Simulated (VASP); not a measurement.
# Ba3As2 (Pm-3m) in VASP: single point with PBE

Aim: the single point of Ba3As2 with PBE.

Everything below comes from runs of VASP 6.6.1. Logs are shortened: lines on timing, memory, paths and dates and some standing lists are left out, and cuts for length are marked.

## (1) The cell of the first run

The structure is cubic, space group Pm-3m (No. 221). Conventional cell: a = 6.128 Å, b = 6.128 Å, c = 6.128 Å, α = 90.00°, β = 90.00°, γ = 90.00°. Within 4.0 Å of Ba (site symmetry 4/mmm) lie 2 As at 3.06 Å. Within 4.0 Å of As (site symmetry m-3m) lie 6 Ba at 3.06 Å. As (site symmetry m-3m) has 12 Ba at 4.33 Å and 8 As at 5.31 Å within 5.7 Å.

The cell was generated, and may not be a known phase.

## (2) Single point, PBE

File INCAR:

```
PREC = Accurate ; ENCUT = 500
EDIFF = 1E-6 ; ISMEAR = 0
SIGMA = 0.2 ; LREAL = F
LASPH = T ; NELM = 120
ALGO = Normal ; ISIF = 2
LWAVE = F ; LCHARG = F
GGA = PE ; NBANDS = 28
GGA_COMPAT = F
```

File KPOINTS:

```
Automatic mesh
0
Gamma
  3 3 3
```

File POSCAR:

```
Ba3As2
1.0
    6.1277210023      0.0000000000      0.0000000000
    0.0000000000      6.1277210023      0.0000000000
    0.0000000000      0.0000000000      6.1277210023
Ba As
3 2
Direct
    0.5000000000      0.0000000000      0.0000000000
    0.0000000000      0.5000000000      0.0000000000
    0.0000000000      0.0000000000      0.5000000000
    0.0000000000      0.0000000000      0.0000000000
    0.5000000000      0.5000000000      0.5000000000
```

Potentials or basis: VASP PAW PBE potentials, release 64 (Ba_sv, As).

Launch:

```sh
cat potpaw_PBE.64/Ba_sv/POTCAR potpaw_PBE.64/As/POTCAR > POTCAR
mpirun -np 1 vasp_std > vasp.out
```

OUTCAR:

```text
PREC = Accurate
   ENCUT = 500
   EDIFF = 1E-6
   ISMEAR = 0
   LREAL = F
   LASPH = T
   NELM = 120
   ISIF = 2
   GGA = PE

 ion  position               nearest neighbor table
   1  0.500  0.000  0.000-   4 3.06   4 3.06   2 4.33   3 4.33   2 4.33   2 4.33   3 4.33   3 4.33
                             3 4.33   2 4.33
   2  0.000  0.500  0.000-   4 3.06   4 3.06   1 4.33   3 4.33   1 4.33   3 4.33   3 4.33   3 4.33
                             1 4.33   1 4.33
   3  0.000  0.000  0.500-   4 3.06   4 3.06   1 4.33   1 4.33   2 4.33   2 4.33   2 4.33   2 4.33
                             1 4.33   1 4.33
   4  0.000  0.000  0.000-   1 3.06   2 3.06   3 3.06   3 3.06   2 3.06   1 3.06
   5  0.500  0.500  0.500-

  LATTYP: Found a simple cubic cell.
 ALAT       =     6.1277210023

  Lattice vectors:

 A1 = (   6.1277210023,   0.0000000000,   0.0000000000)
 A2 = (   0.0000000000,   6.1277210023,   0.0000000000)
 A3 = (   0.0000000000,   0.0000000000,   6.1277210023)

Analysis of symmetry for initial positions (statically):
=====================================================================
 Subroutine PRICEL returns:
 Original cell was already a primitive cell.

 Routine SETGRP: Setting up the symmetry group for a
 simple cubic supercell.

 Subroutine GETGRP returns: Found 48 space group operations
 (whereof 48 operations were pure point group operations)
 out of a pool of 48 trial point group operations.

The static configuration has the point symmetry O_h .

Analysis of symmetry for dynamics (positions and initial velocities):
=====================================================================
 Subroutine PRICEL returns:
 Original cell was already a primitive cell.

 Routine SETGRP: Setting up the symmetry group for a
 simple cubic supercell.

 Subroutine GETGRP returns: Found 48 space group operations
 (whereof 48 operations were pure point group operations)
 out of a pool of 48 trial point group operations.

The dynamic configuration has the point symmetry O_h .

 Subroutine INISYM returns: Found 48 space group operations
 (whereof 48 operations are pure point group operations),
 and found     1 'primitive' translations

----------------------------------------------------------------------------------------

                                     Primitive cell

  volume of cell :     230.0896

  direct lattice vectors                    reciprocal lattice vectors
     6.127721002  0.000000000  0.000000000     0.163192808  0.000000000  0.000000000
     0.000000000  6.127721002  0.000000000     0.000000000  0.163192808  0.000000000
     0.000000000  0.000000000  6.127721002     0.000000000  0.000000000  0.163192808

  length of vectors
     6.127721002  6.127721002  6.127721002     0.163192808  0.163192808  0.163192808

  position of ions in fractional coordinates (direct lattice)
     0.500000000  0.000000000  0.000000000
     0.000000000  0.500000000  0.000000000
     0.000000000  0.000000000  0.500000000
     0.000000000  0.000000000  0.000000000
     0.500000000  0.500000000  0.500000000

  ion indices of the primitive-cell ions
   primitive index   ion index
                 1           1
                 2           2
                 3           3
                 4           4
                 5           5

----------------------------------------------------------------------------------------

 KPOINTS: Automatic mesh

Automatic generation of k-mesh.
 Grid dimensions read from file:
 generate k-points for:    3    3    3

 Generating k-lattice:

  Cartesian coordinates                     Fractional coordinates (reciprocal lattice)
     0.054397603  0.000000000  0.000000000     0.333333333  0.000000000  0.000000000
     0.000000000  0.054397603  0.000000000     0.000000000  0.333333333  0.000000000
     0.000000000  0.000000000  0.054397603     0.000000000  0.000000000  0.333333333

  Length of vectors
     0.054397603  0.054397603  0.054397603

  Shift w.r.t. Gamma in fractional coordinates (k-lattice)
     0.000000000  0.000000000  0.000000000

 Subroutine IBZKPT returns following result:
 ===========================================

 Found      4 irreducible k-points:

 Following reciprocal coordinates:
            Coordinates               Weight
  0.000000  0.000000  0.000000      1.000000
  0.333333  0.000000  0.000000      6.000000
  0.333333  0.333333  0.000000     12.000000
  0.333333  0.333333  0.333333      8.000000
   k-points           NKPTS =      4   k-points in BZ     NKDIM =      4   number of bands    NBANDS=     28
   number of dos      NEDOS =    301   number of ions     NIONS =      5
   total plane-waves  NPLWV = 110592
   dimension x,y,z NGX =    48 NGY =   48 NGZ =   48
   dimension x,y,z NGXF=    96 NGYF=   96 NGZF=   96
   ions per type =               3   2
   NGX,Y,Z   is equivalent  to a cutoff of  13.02, 13.02, 13.02 a.u.
   NGXF,Y,Z  is equivalent  to a cutoff of  26.04, 26.04, 26.04 a.u.
 SYSTEM =  unknown system
   PREC   = accura    normal or accurate (medium, high low for compatibility)
   ISTART =      0    job   : 0-new  1-cont  2-samecut
   ICHARG =      2    charge: 1-file 2-atom 10-const
   ISPIN  =      1    spin polarized calculation?
   LNONCOLLINEAR =      F non collinear calculations
   LSORBIT =      F    spin-orbit coupling
   LASPH  =      T    aspherical Exc in radial PAW
   ENCUT  =  500.0 eV  36.75 Ry    6.06 a.u.  11.17 11.17 11.17*2*pi/ulx,y,z
   NELM   =    120;   NELMIN=  2; NELMDL= -5     # of ELM steps
   EDIFF  = 0.1E-05   stopping-criterion for ELM
   LREAL  =      F    real-space projection
   EDIFFG = 0.1E-04   stopping-criterion for IOM
   NSW    =      0    number of steps for IOM
   IBRION =     -1    ionic relax: 0-MD 1-quasi-New 2-CG
   NFREE  =      0    steps in history (QN), initial steepest desc. (CG)
   ISIF   =      2    stress and relaxation
   ISYM   =      2    0-nonsym 1-usesym 2-fastsym
   POTIM  = 0.5000    time-step for ionic-motion
   TEBEG  =    0.0;   TEEND  =   0.0 temperature during run
   PSTRESS=    0.0 pullay stress
   NELECT =      40.0000    total number of electrons
   NUPDOWN=      -1.0000    fix difference up-down
   EMIN   =  10.00;   EMAX   =-10.00  energy-range for DOS
   EFERMI =   0.00;   METHOD = LEGACY
   ISMEAR =     0;   SIGMA  =   0.20  broadening in eV -4-tet -1-fermi 0-gaus
   EFERMI_NEDOS =   21; number of points for ismear=-14 and -15
   IALGO  =     38    algorithm
   IMIX   =      4    mixing-type and parameters
     AMIX     =   0.40;   BMIX     =  1.00
     AMIX_MAG =   1.60;   BMIX_MAG =  1.00
  volume/ion in A,a.u.               =      46.02       310.54
  Fermi-wavevector in a.u.,A,eV,Ry     =   0.913684  1.726612 11.358385  0.834818
  Thomas-Fermi vector in A             =   2.038224
   LORBIT       =      0    0 simple, 1 ext, 2 COOP (PROOUT), +10 PAW based schemes
   GGA     = PE    functional components
   LHFCALC =     F    Hartree Fock is set to
   AEXX    =    0.0000 exact exchange contribution
   IVDW    =     0    specifies the selected vdW correction
   LEPSILON=     F    determine dielectric tensor
   LRPA    =     F    only Hartree local field effects (RPA)
 non-spin polarized calculation
 Gauss-broadening in eV      SIGMA  =   0.20
  energy-cutoff  :      500.00
  volume of cell :      230.09
 maximum number of plane-waves:      5868
 NGX is ok and might be reduce to    48
   NGX = 23   NGY = 23   NGZ = 23

 number of electron      39.9999999 magnetization

 Free energy of the ion-electron system (eV)
  ---------------------------------------------------
  ext. energy  EPLUGINS =         0.00000000
  ---------------------------------------------------
  free energy    TOTEN  =       -18.23352927 eV

  energy without entropy =      -18.22085994  energy(sigma->0) =      -18.22719461

 E-fermi :   1.7369     XC(G=0):  -7.7360

 val. band max:        1.6665927213   @ k =   0.0000   0.0000   0.0000
 cond. band min:       2.1817838487   @ k =   0.0000   0.0000   0.0000
 fundamental gap:      0.5151911274
 Fermi energy:         1.7368991149

 k-point     1 :       0.0000    0.0000    0.0000
  band No.  band energies     occupation
      1     -26.7378      2.00000
      2     -26.6704      2.00000
      3     -26.6704      2.00000
      4     -12.1940      2.00000
      5     -12.1940      2.00000
      6     -12.1940      2.00000
      7     -11.9087      2.00000
      8     -11.9087      2.00000
      9     -11.9087      2.00000
     10     -11.7447      2.00000
     11     -11.7447      2.00000
     12     -11.7447      2.00000
     13      -8.3186      2.00000
     14      -7.0902      2.00000
     15       1.1338      1.99998
     16       1.1338      1.99998
     17       1.1338      1.99998
     18       1.5325      1.85160
     19       1.6666      1.38091
     20       1.6666      1.38091
     21       1.6666      1.38091
     22       2.1818      0.00166
     23       2.1818      0.00166
     24       2.1818      0.00166
     25       2.2299      0.00049
     26       2.2299      0.00049
     27       4.8864      0.00000
     28       4.8864      0.00000

 k-point     2 :       0.3333    0.0000    0.0000
  band No.  band energies     occupation
      1     -26.7235      2.00000
      2     -26.6845      2.00000
      3     -26.6703      2.00000
      4     -12.1687      2.00000
      5     -12.1384      2.00000
      6     -12.1384      2.00000
      7     -11.9319      2.00000
      8     -11.9319      2.00000
      9     -11.9302      2.00000
     10     -11.9148      2.00000
     11     -11.7817      2.00000
     12     -11.7817      2.00000
     13      -7.8580      2.00000
     14      -7.0571      2.00000
     15      -0.1596      2.00000
     16       0.3595      2.00000
     17       0.9884      2.00000
     18       0.9884      2.00000
     19       1.1402      1.99998
     20       1.1402      1.99998
     21       2.3542      0.00001
     22       2.4811      0.00000
     23       2.8453      0.00000
     24       3.3686      0.00000
     25       3.3686      0.00000
     26       3.4268      0.00000
     27       4.3482      0.00000
     28       5.3811      0.00000

 k-point     3 :       0.3333    0.3333    0.0000
  band No.  band energies     occupation
      1     -26.7116      2.00000
      2     -26.6869      2.00000
      3     -26.6793      2.00000
      4     -12.4036      2.00000
      5     -12.0807      2.00000
      6     -12.0724      2.00000
      7     -11.9904      2.00000
      8     -11.9415      2.00000
      9     -11.9369      2.00000
     10     -11.8470      2.00000
     11     -11.8250      2.00000
     12     -11.7189      2.00000
     13      -7.4529      2.00000
     14      -7.0432      2.00000
     15      -0.4339      2.00000
     16      -0.4084      2.00000
     17       0.6133      2.00000
     18       0.7332      2.00000
     19       0.8559      2.00000
     20       0.9924      2.00000
     21       3.0156      0.00000
     22       3.1262      0.00000
     23       3.2284      0.00000
     24       3.3925      0.00000
     25       3.6603      0.00000
     26       4.3971      0.00000
     27       4.5719      0.00000
     28       4.6074      0.00000

 k-point     4 :       0.3333    0.3333    0.3333
  band No.  band energies     occupation
      1     -26.7037      2.00000
      2     -26.6868      2.00000
      3     -26.6868      2.00000
      4     -12.6399      2.00000
      5     -12.0877      2.00000
      6     -12.0786      2.00000
      7     -12.0786      2.00000
      8     -11.8519      2.00000
      9     -11.8519      2.00000
     10     -11.8104      2.00000
     11     -11.7307      2.00000
     12     -11.7307      2.00000
     13      -7.0814      2.00000
     14      -7.0470      2.00000
     15      -0.5891      2.00000
     16      -0.5891      2.00000
     17      -0.5798      2.00000
     18       0.7524      2.00000
     19       0.9897      2.00000
     20       0.9897      2.00000
     21       3.0688      0.00000
     22       3.3353      0.00000
     23       3.3353      0.00000
     24       3.6852      0.00000
     25       3.9674      0.00000
     26       3.9674      0.00000
     27       4.3867      0.00000
     28       4.8107      0.00000

------------------------ aborting loop because EDIFF is reached ----------------------------------------

  FORCE on cell =-STRESS in cart. coord.  units (eV):
  Direction    XX          YY          ZZ          XY          YZ          ZX
  --------------------------------------------------------------------------------------
  -------------------------------------------------------------------------------------
  Total        1.1253311      1.1253311      1.1253311     -0.0000000     -0.0000000     -0.0000000
  in kB        7.8359913      7.8359913      7.8359913     -0.0000000     -0.0000000     -0.0000000
  external PRESSURE =       7.8359913 kB  Pullay stress =       0.0000000 kB

 VOLUME and BASIS-vectors are now :
 -----------------------------------------------------------------------------
  energy-cutoff  :      500.00
  volume of cell :      230.09
      direct lattice vectors                 reciprocal lattice vectors
     6.127721002  0.000000000  0.000000000     0.163192808  0.000000000  0.000000000
     0.000000000  6.127721002  0.000000000     0.000000000  0.163192808  0.000000000
     0.000000000  0.000000000  6.127721002     0.000000000  0.000000000  0.163192808

 POSITION                                       TOTAL-FORCE (eV/Angst)
 -----------------------------------------------------------------------------------
      3.06386      0.00000      0.00000         0.000000      0.000000      0.000000
      0.00000      3.06386      0.00000         0.000000      0.000000      0.000000
      0.00000      0.00000      3.06386         0.000000      0.000000      0.000000
      0.00000      0.00000      0.00000         0.000000      0.000000      0.000000
      3.06386      3.06386      3.06386         0.000000      0.000000      0.000000
 -----------------------------------------------------------------------------------
    total drift:                                0.000000      0.000000      0.000000

  FREE ENERGIE OF THE ION-ELECTRON SYSTEM (eV)
  ---------------------------------------------------
  free  energy   TOTEN  =       -18.2335292739 eV

  energy  without entropy=      -18.2208599440  energy(sigma->0) =      -18.22719461
```

Run time: 50 s. Hardware: 1 thread of Intel Xeon (Emerald Rapids), shared host; peak memory 0.32 GiB.

What came out:

| Property | Result |
| --- | --- |
| Free energy | -18.2335 eV |
| Pressure | 0.8 GPa |
| Band gap on the k mesh | zero (filled and empty bands touch) |

Levels at points of the mesh, in eV from the Fermi level:
```
           k point  band 17  band 18  band 19  band 20  band 21  band 22  band 23  band 24
(0.00, 0.00, 0.00)    -0.60    -0.20    -0.07    -0.07    -0.07     0.44     0.44     0.44
```

Caveat: semilocal functionals underestimate gaps, and a narrow one can read as zero; spin-orbit coupling is left out, which moves the levels of the heavy elements.

The gap in the log of VASP goes by the Fermi energy; the results here count the filled bands.